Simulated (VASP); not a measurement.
# AcSe (Fm-3m) in VASP: notebook

AcSe is run at these levels: PBE; tasks: single point.

All numbers are computed with VASP 6.6.1; they aren't measurements. Logs are shortened: lines on timing, memory, paths and dates and some standing lists are left out, and cuts for length are marked.

### Step 1. The cell of the first run

Symmetry: Fm-3m, No. 225, cubic system. Conventional cell: a = 6.434 Å, b = 6.434 Å, c = 6.434 Å, α = 90.00°, β = 90.00°, γ = 90.00°. Within 4.2 Å of Ac (site symmetry m-3m) lie 6 Se at 3.22 Å. Within 4.2 Å of Se (site symmetry m-3m) lie 6 Ac at 3.22 Å.

### Step 2. Single point, PBE (33.29 Å³/atom)

Input file INCAR:

```
SYSTEM = AcSe
  ALGO = Normal
  EDIFF = 1E-6
  ENCUT = 500
  GGA = PE
  GGA_COMPAT = .FALSE.
  ISIF = 2
  ISMEAR = 0
  LASPH = .TRUE.
  LCHARG = .FALSE.
  LMAXMIX = 6
  LREAL = .FALSE.
  LWAVE = .FALSE.
  NBANDS = 16
  NELM = 200
  PREC = Accurate
  SIGMA = 0.05
```

Input file KPOINTS:

```
k-points
0
G
  10 10 10
  0 0 0
```

Input file POSCAR:

```
AcSe
1.0
    0.0000000000      3.2169098956      3.2169098956
    3.2169098956      0.0000000000      3.2169098956
    3.2169098956      3.2169098956      0.0000000000
Ac Se
1 1
Direct
    0.5000000000      0.5000000000      0.5000000000
    0.0000000000      0.0000000000      0.0000000000
```

Potentials or basis: VASP PAW PBE potentials, release 64 (Ac, Se).

Launch:

```
cat potpaw_PBE.64/Ac/POTCAR potpaw_PBE.64/Se/POTCAR > POTCAR
mpirun -np 1 vasp_std > vasp.out
```

OUTCAR:

```text
SYSTEM = AcSe
   EDIFF = 1E-6
   ENCUT = 500
   GGA = PE
   ISIF = 2
   ISMEAR = 0
   LASPH = .TRUE.
   LREAL = .FALSE.
   NELM = 200
   PREC = Accurate

 ion  position               nearest neighbor table
   1  0.500  0.500  0.500-   2 3.22   2 3.22   2 3.22   2 3.22   2 3.22   2 3.22
   2  0.000  0.000  0.000-   1 3.22   1 3.22   1 3.22   1 3.22   1 3.22   1 3.22

  LATTYP: Found a face centered cubic cell.
 ALAT       =     6.4338197912

  Lattice vectors:

 A1 = (   0.0000000000,   3.2169098956,   3.2169098956)
 A2 = (   3.2169098956,   0.0000000000,   3.2169098956)
 A3 = (   3.2169098956,   3.2169098956,   0.0000000000)

Analysis of symmetry for initial positions (statically):
=====================================================================
 Subroutine PRICEL returns:
 Original cell was already a primitive cell.

 Routine SETGRP: Setting up the symmetry group for a
 face centered cubic supercell.

 Subroutine GETGRP returns: Found 48 space group operations
 (whereof 48 operations were pure point group operations)
 out of a pool of 48 trial point group operations.

The static configuration has the point symmetry O_h .

Analysis of symmetry for dynamics (positions and initial velocities):
=====================================================================
 Subroutine PRICEL returns:
 Original cell was already a primitive cell.

 Routine SETGRP: Setting up the symmetry group for a
 face centered cubic supercell.

 Subroutine GETGRP returns: Found 48 space group operations
 (whereof 48 operations were pure point group operations)
 out of a pool of 48 trial point group operations.

The dynamic configuration has the point symmetry O_h .

 Subroutine INISYM returns: Found 48 space group operations
 (whereof 48 operations are pure point group operations),
 and found     1 'primitive' translations

----------------------------------------------------------------------------------------

                                     Primitive cell

  volume of cell :      66.5804

  direct lattice vectors                    reciprocal lattice vectors
     0.000000000  3.216909896  3.216909896    -0.155428662  0.155428662  0.155428662
     3.216909896  0.000000000  3.216909896     0.155428662 -0.155428662  0.155428662
     3.216909896  3.216909896  0.000000000     0.155428662  0.155428662 -0.155428662

  length of vectors
[... 80 lines left out ...]
   ENCUT  =  500.0 eV  36.75 Ry    6.06 a.u.   8.29  8.29  8.29*2*pi/ulx,y,z
   NELM   =    200;   NELMIN=  2; NELMDL= -5     # of ELM steps
   EDIFF  = 0.1E-05   stopping-criterion for ELM
   LREAL  =      F    real-space projection
   EDIFFG = 0.1E-04   stopping-criterion for IOM
   NSW    =      0    number of steps for IOM
   IBRION =     -1    ionic relax: 0-MD 1-quasi-New 2-CG
   NFREE  =      0    steps in history (QN), initial steepest desc. (CG)
   ISIF   =      2    stress and relaxation
   ISYM   =      2    0-nonsym 1-usesym 2-fastsym
   POTIM  = 0.5000    time-step for ionic-motion
   TEBEG  =    0.0;   TEEND  =   0.0 temperature during run
   PSTRESS=    0.0 pullay stress
   NELECT =      17.0000    total number of electrons
   NUPDOWN=      -1.0000    fix difference up-down
   EMIN   =  10.00;   EMAX   =-10.00  energy-range for DOS
   EFERMI =   0.00;   METHOD = LEGACY
   ISMEAR =     0;   SIGMA  =   0.05  broadening in eV -4-tet -1-fermi 0-gaus
   EFERMI_NEDOS =   21; number of points for ismear=-14 and -15
   IALGO  =     38    algorithm
   IMIX   =      4    mixing-type and parameters
     AMIX     =   0.40;   BMIX     =  1.00
     AMIX_MAG =   1.60;   BMIX_MAG =  1.00
  volume/ion in A,a.u.               =      33.29       224.65
  Fermi-wavevector in a.u.,A,eV,Ry     =   1.038585  1.962642 14.676057  1.078660
  Thomas-Fermi vector in A             =   2.173077
   LORBIT       =      0    0 simple, 1 ext, 2 COOP (PROOUT), +10 PAW based schemes
   GGA     = PE    functional components
   LHFCALC =     F    Hartree Fock is set to
   AEXX    =    0.0000 exact exchange contribution
   IVDW    =     0    specifies the selected vdW correction
   LEPSILON=     F    determine dielectric tensor
   LRPA    =     F    only Hartree local field effects (RPA)
 non-spin polarized calculation
 Gauss-broadening in eV      SIGMA  =   0.05
  energy-cutoff  :      500.00
  volume of cell :       66.58
 maximum number of plane-waves:      1709
 NGX is ok and might be reduce to    36
   NGX = 17   NGY = 17   NGZ = 17

 number of electron      17.0000000 magnetization

 Free energy of the ion-electron system (eV)
  ---------------------------------------------------
  ext. energy  EPLUGINS =         0.00000000
  ---------------------------------------------------
  free energy    TOTEN  =       -11.24836956 eV

  energy without entropy =      -11.24732623  energy(sigma->0) =      -11.24784789

 E-fermi :   6.5428     XC(G=0):  -9.4967

 val. band max:        6.5236790497   @ k =  -0.4000   0.3000   0.0000
 cond. band min:       6.6141507599   @ k =  -0.1000   0.1000   0.0000
 fundamental gap:      0.0904717102
 Fermi energy:         6.5427674540

 k-point     1 :       0.0000    0.0000    0.0000
  band No.  band energies     occupation
      1     -29.7014      2.00000
      2      -9.3057      2.00000
      3      -9.3057      2.00000
      4      -9.3057      2.00000
      5      -7.6072      2.00000
      6       3.3039      2.00000
[... 433 lines left out ...]
      3      -9.4635      2.00000
      4      -9.4429      2.00000
      5      -7.1086      2.00000
      6       2.0246      2.00000
[... 8 lines left out ...]
     15      10.5350      0.00000
     16      10.9648      0.00000

 [... further k-points ...]

------------------------ aborting loop because EDIFF is reached ----------------------------------------

  FORCE on cell =-STRESS in cart. coord.  units (eV):
  Direction    XX          YY          ZZ          XY          YZ          ZX
  --------------------------------------------------------------------------------------
  -------------------------------------------------------------------------------------
  Total       -1.2185875     -1.2185875     -1.2185875      0.0000000      0.0000000      0.0000000
  in kB      -29.3238256    -29.3238256    -29.3238256      0.0000000      0.0000000      0.0000000
  external PRESSURE =     -29.3238256 kB  Pullay stress =       0.0000000 kB

 VOLUME and BASIS-vectors are now :
 -----------------------------------------------------------------------------
  energy-cutoff  :      500.00
  volume of cell :       66.58
      direct lattice vectors                 reciprocal lattice vectors
     0.000000000  3.216909896  3.216909896    -0.155428662  0.155428662  0.155428662
     3.216909896  0.000000000  3.216909896     0.155428662 -0.155428662  0.155428662
     3.216909896  3.216909896  0.000000000     0.155428662  0.155428662 -0.155428662

 POSITION                                       TOTAL-FORCE (eV/Angst)
 -----------------------------------------------------------------------------------
      3.21691      3.21691      3.21691        -0.000000      0.000000      0.000000
      0.00000      0.00000      0.00000         0.000000     -0.000000     -0.000000
 -----------------------------------------------------------------------------------
    total drift:                                0.000000      0.000000      0.000000

  FREE ENERGIE OF THE ION-ELECTRON SYSTEM (eV)
  ---------------------------------------------------
  free  energy   TOTEN  =       -11.2483695612 eV

  energy  without entropy=      -11.2473262261  energy(sigma->0) =      -11.24784789
```

Run time: 53 s. Hardware: 1 thread of Intel Xeon 8259CL, shared host; peak memory 0.25 GiB.

Results:

```
Free energy            : -11.2484 eV
Pressure               : -2.9 GPa
Band gap on the k mesh : zero (an odd number of electrons rules out a gap without spin polarisation)
```

Caveat: spin-orbit coupling is left out, which moves the levels of the heavy elements; an odd number of electrons without spin polarisation forces a metal; a magnetic or distorted state may lie lower.

### Step 3. Single point, PBE (33.67 Å³/atom)

This run uses another cell than the first one, of 33.67 Å³/atom.

Input file INCAR:

```
SYSTEM = AcSe
ALGO     = Normal         ! electronic algorithm
EDIFF    = 1E-6           ! SCF threshold, eV
ENCUT    = 500            ! plane-wave cutoff, eV
GGA      = PE             ! functional
GGA_COMPAT= .FALSE.      
ISIF     = 2              ! what is computed and relaxed
ISMEAR   = 0              ! smearing method
LASPH    = .TRUE.         ! aspherical terms in the spheres
LCHARG   = .FALSE.        ! write CHGCAR
LMAXMIX  = 6              ! l up to which the mixer works
LREAL    = .FALSE.        ! projectors in reciprocal space
LWAVE    = .FALSE.        ! write WAVECAR
NBANDS   = 16             ! bands
NELM     = 200            ! most SCF steps
PREC     = Accurate       ! precision mode
SIGMA    = 0.05           ! smearing width, eV
```

KPOINTS is that of step 2.

Input file POSCAR:

```
AcSe
1.0
    0.0000000000      3.2291381050      3.2291381050
    3.2291381050      0.0000000000      3.2291381050
    3.2291381050      3.2291381050      0.0000000000
Ac Se
1 1
Direct
    0.5000000000      0.5000000000      0.5000000000
    0.0000000000      0.0000000000      0.0000000000
```

Potentials or basis: VASP PAW PBE potentials, release 64 (Ac, Se).

Launch:

```
cat potpaw_PBE.64/Ac/POTCAR potpaw_PBE.64/Se/POTCAR > POTCAR
mpirun -np 1 vasp_std > vasp.out
```

Run time: 57 s. Hardware: 1 thread of Intel Xeon 8259CL, shared host; peak memory 0.25 GiB.

The run converged. Its results:

- Free energy: -11.2331 eV
- Pressure: -3.5 GPa
- Band gap on the k mesh: zero (an odd number of electrons rules out a gap without spin polarisation)

Levels at points of the mesh, in eV from the Fermi level:
```
           k point  band 5  band 6  band 7  band 8  band 9  band 10  band 11  band 12  band 13  band 14
(0.00, 0.00, 0.00)  -14.13   -3.24   -3.24   -3.24   -0.59     0.18     0.18     0.18     1.15     1.15
(0.50, 0.00, 0.00)  -12.96   -5.64   -4.40   -4.40    1.44     2.26     2.78     2.78     3.07     3.07
(0.50, 0.50, 0.00)  -13.95   -3.76   -3.35   -3.35   -1.63     1.93     2.39     3.36     3.61     3.79
```

Caveat: the cell stands under tension; spin-orbit coupling is left out, which moves the levels of the heavy elements; an odd number of electrons without spin polarisation forces a metal; a magnetic or distorted state may lie lower.

### Step 4. Single point, PBE

This run uses another cell than the first one, of 34.26 Å³/atom.

Input file INCAR:

```
SYSTEM = AcSe
PREC = Accurate
ENCUT = 500
EDIFF = 1E-6
ISMEAR = 0
SIGMA = 0.05
LREAL = .False.
LASPH = .True.
NELM = 200
ALGO = Normal
ISIF = 2
LWAVE = .False.
LCHARG = .True.
GGA = PE
LELF = .True.
LVHAR = .True.
NBANDS = 16
GGA_COMPAT = .False.
LMAXMIX = 6
```

Input file KPOINTS:

```
Automatic mesh
0
Gamma
  10 10 10
  0 0 0
```

Input file POSCAR:

```
AcSe
1.0
    0.0000000000      3.2478376148      3.2478376148
    3.2478376148      0.0000000000      3.2478376148
    3.2478376148      3.2478376148      0.0000000000
Ac Se
1 1
Direct
    0.5000000000      0.5000000000      0.5000000000
    0.0000000000      0.0000000000      0.0000000000
```

Launch:

```
cat potpaw_PBE.64/Ac/POTCAR potpaw_PBE.64/Se/POTCAR > POTCAR
mpirun -np 1 vasp_std > vasp.out
```

It took 47 s on 1 thread of Intel Xeon 8259CL, shared host; peak memory 0.25 GiB.

It converged, with:

```
Free energy            : -11.2047 eV
Pressure               : -4.3 GPa
Band gap on the k mesh : zero (an odd number of electrons rules out a gap without spin polarisation)
```

Levels at points of the mesh, in eV from the Fermi level:
| k point | band 5 | band 6 | band 7 | band 8 | band 9 | band 10 | band 11 | band 12 | band 13 | band 14 |
| --- | --- | --- | --- | --- | --- | --- | --- | --- | --- | --- |
| (0.00, 0.00, 0.00) | -14.10 | -3.23 | -3.23 | -3.23 | -0.67 | 0.18 | 0.18 | 0.18 | 1.13 | 1.13 |
| (0.50, 0.00, 0.00) | -13.01 | -5.59 | -4.37 | -4.37 | 1.42 | 2.20 | 2.71 | 2.71 | 3.04 | 3.04 |
| (0.50, 0.50, 0.00) | -13.92 | -3.79 | -3.36 | -3.36 | -1.60 | 1.83 | 2.34 | 3.32 | 3.50 | 3.74 |

Caveat: the cell stands under tension; spin-orbit coupling is left out, which moves the levels of the heavy elements; an odd number of electrons without spin polarisation forces a metal; a magnetic or distorted state may lie lower.

### Step 5. The runs side by side

```csv
cell,gap on the mesh (eV),pressure (GPa)
"a = 4.549 Å, angles 60.0°, 2 atoms",none,-2.9
"a = 4.567 Å, angles 60.0°, 2 atoms",none,-3.5
"a = 4.593 Å, angles 60.0°, 2 atoms",none,-4.3
```

Alike in all rows: task single point; level PBE; potentials or basis VASP PAW PBE potentials, release 64 (Ac, Se); no spin polarisation; k mesh 10 × 10 × 10; cutoff (eV) 500; smearing gaussian 0.05 eV.

Caveats: spin-orbit coupling is left out, which moves the levels of the heavy elements; an odd number of electrons without spin polarisation forces a metal; a magnetic or distorted state may lie lower; the cell stands under tension (at least some runs).

Total energies depend on the potentials used, so only differences within one code and one set of settings carry meaning.

The gap in the log of VASP goes by the Fermi energy; the results here count the filled bands.